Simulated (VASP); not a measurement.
**Si8W3 (a cell with a defect): single point with PBE**

Si8W3 (a cell with a defect):

```
CELL_PARAMETERS angstrom
3.22920 3.22920 0.00000
-3.22920 3.22920 0.00000
0.00000 0.00000 7.86791
ATOMIC_POSITIONS crystal
Si 0.04941 0.95708 0.33591
Si 0.97623 0.47480 0.82517
Si 0.52475 0.02861 0.82851
Si 0.44777 0.54556 0.33477
Si 0.04448 0.94863 0.66448
Si 0.97418 0.47709 0.17387
Si 0.52766 0.02591 0.17076
Si 0.45627 0.55040 0.66322
W 0.02102 0.99419 0.99980
W 0.60112 0.10170 0.49976
W 0.49336 0.52196 0.99960
```

```json
{
  "Program": "VASP 6.6.1",
  "Task": "single point",
  "Functional": "PBE",
  "Potentials or basis": "VASP PAW PBE potentials, release 64 (Si, W_sv)",
  "Cutoff": "520 eV",
  "k mesh": "4 × 4 × 3",
  "Occupations": "methfessel-paxton, width 0.1 eV",
  "Spin": "no spin polarisation"
}
```

```yaml
Pressure: -2.6 GPa
Largest_force: 3.715 eV/Å
Band_gap_on_the_k_mesh: zero (bands 37 and 38 overlap by 0.38 eV)
```

Forces in eV/Å, atoms in the order of the input:
```
Si  -0.472  0.262  0.130
Si  -0.011  0.689  0.196
Si   0.023  0.008  0.303
Si   0.445  0.360  0.132
Si  -0.430  0.366 -0.121
Si   0.006  0.691 -0.192
Si  -0.018  0.006 -0.294
Si   0.471  0.263 -0.121
W   -0.224  0.535 -0.005
W   -0.016 -3.715 -0.016
W    0.225  0.534 -0.012
```

Stress tensor (GPa, compression positive):
```
-0.88  0.01 -0.10
 0.01 -5.34  0.00
-0.10  0.00 -1.57
```

Levels at points of the mesh, in eV from the Fermi level:
```csv
k point,band 34,band 35,band 36,band 37,band 38,band 39,band 40,band 41
"(0.00, 0.00, 0.00)",-1.41,-1.25,-0.82,-0.32,0.76,1.04,1.14,1.39
"(0.50, 0.00, 0.00)",-1.25,-1.19,-1.05,-0.12,0.62,0.65,1.29,1.54
"(0.00, 0.50, 0.00)",-1.25,-1.19,-1.05,-0.12,0.62,0.64,1.29,1.54
"(0.50, 0.50, 0.00)",-0.93,-0.47,-0.31,-0.26,1.69,1.95,1.99,2.34
```

Run time: 3.1 min on 1 thread of Intel(R) Xeon(R) Platinum 8488C (Sapphire Rapids) (shared host), peak memory 0.35 GiB.

Caveat: spin-orbit coupling is left out, which moves the levels of the heavy elements.
